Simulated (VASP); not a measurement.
# NaHF2 (R-3m) in VASP: further runs, part 2 of 2

VASP 6.6.1. The steps go on from the part before.

**4. Single point, PBEsol**

This run uses another cell than the first one, of 9.10 Å³/atom.

Contents of INCAR:

```
SYSTEM = NaHF2
PREC = Accurate
ENCUT = 520
EDIFF = 1E-7
ISMEAR = 0
SIGMA = 0.01
LREAL = .FALSE.
LASPH = .TRUE.
NELM = 80
ALGO = Normal
ISIF = 2
LWAVE = .FALSE.
LCHARG = .FALSE.
GGA = PS
NBANDS = 19
```

Contents of KPOINTS:

```
regular mesh
0
G
  8 8 8
  0 0 0
```

Contents of POSCAR:

```
NaHF2
1.0
    1.5076286790      0.8704298237      4.6239250487
   -1.5076286790      0.8704298237      4.6239250487
    0.0000000000     -1.7408596473      4.6239250487
Na H F
1 1 2
Direct
    0.0000000000      0.0000000000      0.0000000000
    0.5000000000      0.5000000000      0.5000000000
    0.4195552630      0.4195552630      0.4195552630
    0.5804447370      0.5804447370      0.5804447370
```

Potentials or basis: VASP PAW PBE potentials, release 64 (Na_pv, H, F).

Command:

```sh
cat potpaw_PBE.64/Na_pv/POTCAR potpaw_PBE.64/H/POTCAR potpaw_PBE.64/F/POTCAR > POTCAR
mpirun -np 1 vasp_std > vasp.out
```

OUTCAR:

```text
SYSTEM = NaHF2
   PREC = Accurate
   ENCUT = 520
   EDIFF = 1E-7
   ISMEAR = 0
   LREAL = .FALSE.
   LASPH = .TRUE.
   NELM = 80
   ISIF = 2
   GGA = PS

 ion  position               nearest neighbor table
   1  0.000  0.000  0.000-   4 2.11   4 2.11   3 2.11   3 2.11   4 2.11   3 2.11
   2  0.500  0.500  0.500-   3 1.12   4 1.12
   3  0.420  0.420  0.420-   2 1.12   1 2.11   1 2.11   1 2.11
   4  0.580  0.580  0.580-   2 1.12   1 2.11   1 2.11   1 2.11

  LATTYP: Found a trigonal (rhomboedric) cell.
 ALAT       =     4.9407767778
 COS(alpha) =     0.8137791477

  Lattice vectors:

 A1 = (   1.5076286790,   0.8704298237,   4.6239250487)
 A2 = (  -1.5076286790,   0.8704298237,   4.6239250487)
 A3 = (   0.0000000000,  -1.7408596473,   4.6239250487)

Analysis of symmetry for initial positions (statically):
=====================================================================
 Subroutine PRICEL returns:
 Original cell was already a primitive cell.

 Routine SETGRP: Setting up the symmetry group for a
 trigonal (rhombohedral) supercell.

 Subroutine GETGRP returns: Found 12 space group operations
 (whereof 12 operations were pure point group operations)
 out of a pool of 12 trial point group operations.

The static configuration has the point symmetry D_3d.

Analysis of symmetry for dynamics (positions and initial velocities):
=====================================================================
 Subroutine PRICEL returns:
 Original cell was already a primitive cell.

 Routine SETGRP: Setting up the symmetry group for a
 trigonal (rhombohedral) supercell.

 Subroutine GETGRP returns: Found 12 space group operations
 (whereof 12 operations were pure point group operations)
 out of a pool of 12 trial point group operations.

The dynamic configuration has the point symmetry D_3d.

[... 118 lines left out ...]
   EFERMI_NEDOS =   21; number of points for ismear=-14 and -15
   IALGO  =     38    algorithm
   IMIX   =      4    mixing-type and parameters
     AMIX     =   0.40;   BMIX     =  1.00
     AMIX_MAG =   1.60;   BMIX_MAG =  1.00
  volume/ion in A,a.u.               =       9.10        61.42
  Fermi-wavevector in a.u.,A,eV,Ry     =   1.384052  2.615479 26.063310  1.915599
  Thomas-Fermi vector in A             =   2.508592
   LORBIT       =      0    0 simple, 1 ext, 2 COOP (PROOUT), +10 PAW based schemes
   GGA     = PS    functional components
   LHFCALC =     F    Hartree Fock is set to
   AEXX    =    0.0000 exact exchange contribution
   IVDW    =     0    specifies the selected vdW correction
   LEPSILON=     F    determine dielectric tensor
   LRPA    =     F    only Hartree local field effects (RPA)
 non-spin polarized calculation
 Gauss-broadening in eV      SIGMA  =   0.01
  energy-cutoff  :      520.00
  volume of cell :       36.41
 maximum number of plane-waves:      1001
 NGX is ok and might be reduce to    40

 number of electron      21.9999999 magnetization

 Free energy of the ion-electron system (eV)
  ---------------------------------------------------
  ext. energy  EPLUGINS =         0.00000000
  ---------------------------------------------------
  free energy    TOTEN  =       -17.25389651 eV

  energy without entropy =      -17.25389651  energy(sigma->0) =      -17.25389651

 E-fermi :  -2.4529     XC(G=0):  -9.5989

 val. band max:       -2.5540367268   @ k =   0.5000   0.5000   0.5000
 cond. band min:       5.2550745600   @ k =   0.0000   0.0000   0.0000
 fundamental gap:      7.8091112868
 Fermi energy:        -2.4528555670

 k-point     1 :       0.0000    0.0000    0.0000
  band No.  band energies     occupation
      1     -23.5904      2.00000
      2     -22.5330      2.00000
      3     -20.3905      2.00000
      4     -20.3905      2.00000
      5     -19.9354      2.00000
      6      -8.3240      2.00000
[... 505 lines left out ...]
      6      -7.8198      2.00000
[... 11 lines left out ...]
     18      19.7202      0.00000
     19      20.1257      0.00000

 [... further k-points ...]

------------------------ aborting loop because EDIFF is reached ----------------------------------------

  FORCE on cell =-STRESS in cart. coord.  units (eV):
  Direction    XX          YY          ZZ          XY          YZ          ZX
  --------------------------------------------------------------------------------------
  -------------------------------------------------------------------------------------
  Total        3.4091584      3.4091584      3.5881674      0.0000000      0.0000000      0.0000000
  in kB      150.0263617    150.0263618    157.9039824      0.0000000      0.0000000      0.0000000
  external PRESSURE =     152.6522353 kB  Pullay stress =       0.0000000 kB

 VOLUME and BASIS-vectors are now :
 -----------------------------------------------------------------------------
  energy-cutoff  :      520.00
  volume of cell :       36.41
      direct lattice vectors                 reciprocal lattice vectors
     1.507628679  0.870429824  4.623925049     0.331646649  0.191476282  0.072088827
    -1.507628679  0.870429824  4.623925049    -0.331646649  0.191476282  0.072088827
     0.000000000 -1.740859647  4.623925049     0.000000000 -0.382952565  0.072088827

 POSITION                                       TOTAL-FORCE (eV/Angst)
 -----------------------------------------------------------------------------------
      0.00000      0.00000      0.00000         0.000000      0.000000      0.000000
      0.00000      0.00000      6.93589        -0.000000      0.000000      0.000000
      0.00000      0.00000      5.81998         0.000000     -0.000000     -0.023184
      0.00000      0.00000      8.05180         0.000000      0.000000      0.023184
 -----------------------------------------------------------------------------------
    total drift:                                0.000000     -0.000000     -0.000000

  FREE ENERGIE OF THE ION-ELECTRON SYSTEM (eV)
  ---------------------------------------------------
  free  energy   TOTEN  =       -17.2538965062 eV

  energy  without entropy=      -17.2538965062  energy(sigma->0) =      -17.25389651
```

OSZICAR:

```text
N       E                     dE             d eps       ncg     rms          rms(c)
DAV:   1     0.194912958254E+03    0.19491E+03   -0.12441E+04  2535   0.136E+03
DAV:   2    -0.522155520818E+01   -0.20013E+03   -0.19026E+03  2571   0.391E+02
DAV:   3    -0.182711542025E+02   -0.13050E+02   -0.12992E+02  3082   0.954E+01
DAV:   4    -0.184180721445E+02   -0.14692E+00   -0.14686E+00  2874   0.105E+01
DAV:   5    -0.184196474326E+02   -0.15753E-02   -0.15753E-02  2934   0.108E+00    0.656E+00
DAV:   6    -0.172652231275E+02    0.11544E+01   -0.28005E+00  2810   0.160E+01    0.215E+00
DAV:   7    -0.172482514539E+02    0.16972E-01   -0.92669E-02  2741   0.251E+00    0.136E+00
DAV:   8    -0.172525745186E+02   -0.43231E-02   -0.30969E-02  2795   0.195E+00    0.158E-01
DAV:   9    -0.172534135571E+02   -0.83904E-03   -0.37125E-03  2714   0.610E-01    0.798E-02
DAV:  10    -0.172538512641E+02   -0.43771E-03   -0.37802E-04  2605   0.188E-01    0.170E-02
DAV:  11    -0.172538888521E+02   -0.37588E-04   -0.69582E-05  2795   0.828E-02    0.125E-02
DAV:  12    -0.172538969149E+02   -0.80628E-05   -0.18818E-05  2647   0.359E-02    0.649E-03
DAV:  13    -0.172538964613E+02    0.45363E-06   -0.15477E-06  2960   0.122E-02    0.989E-04
DAV:  14    -0.172538965062E+02   -0.44939E-07   -0.11931E-07  2492   0.299E-03
   1 F= -.17253897E+02 E0= -.17253897E+02  d E =-.761615E-49
```

Run time: 83 s. Hardware: 1 thread of AMD EPYC 7R43 (Zen 3), shared host; peak memory 0.2 GiB.

What came out:

* Free energy: -17.2539 eV
* Pressure: 15.3 GPa
* Largest force: 0.023 eV/Å
* Band gap on the k mesh: 7.81 eV (least direct gap 8.05 eV)

Forces in eV/Å, atoms in the order of the input:
```
Na   0.000  0.000  0.000
H    0.000  0.000  0.000
F    0.000  0.000 -0.023
F    0.000  0.000  0.023
```

Levels at points of the mesh, in eV from the valence-band top:
| k point | band 9 | band 10 | band 11 | band 12 | band 13 | band 14 |
| --- | --- | --- | --- | --- | --- | --- |
| (0.00, 0.00, 0.00) | -0.47 | -0.24 | -0.24 | 7.81 | 14.21 | 14.80 |
| (0.50, 0.00, 0.00) | -0.84 | -0.75 | -0.38 | 12.42 | 13.64 | 15.72 |
| (0.50, 0.50, 0.00) | -0.90 | -0.89 | -0.31 | 13.69 | 13.89 | 14.79 |
| (0.50, 0.50, 0.50) | -0.70 | 0.00 | 0.00 | 9.51 | 11.00 | 17.11 |

Caveat: the cell stands under pressure; the PAW data sets were made with another functional, which shifts forces and pressure a little. A k mesh can miss the band edges.

**5. Overview**

| potentials or basis | cell | k mesh | cutoff (eV) | smearing | gap on the mesh (eV) | pressure (GPa) | largest force (eV/Å) |
| --- | --- | --- | --- | --- | --- | --- | --- |
| VASP PAW PBE potentials, release 64 (Na_sv, H, F) | a = 4.998 Å, angles 40.7°, 4 atoms, atomic positions A | 12 × 12 × 12 | 1130 | fermi-dirac 0.1 eV | 6.89 | 0.0 | 0.05 |
| VASP PAW PBE potentials, release 64 (Na_pv, H, F) | a = 4.998 Å, angles 40.7°, 4 atoms, atomic positions A | 8 × 8 × 8 | 520 | gaussian 0.01 eV | 6.88 | 0.0 | 0.06 |
| VASP PAW PBE potentials, release 64 (Na_pv, H, F) | a = 4.941 Å, angles 35.5°, 4 atoms, atomic positions B | 8 × 8 × 8 | 520 | gaussian 0.01 eV | 7.81 | 15.3 | 0.02 |

Alike in all rows: task single point; level PBEsol; no spin polarisation.

Caveats: the PAW data sets were made with another functional, which shifts forces and pressure a little; the cell stands under pressure (at least some runs).

Absolute energies hang on the potentials; compare differences alone.
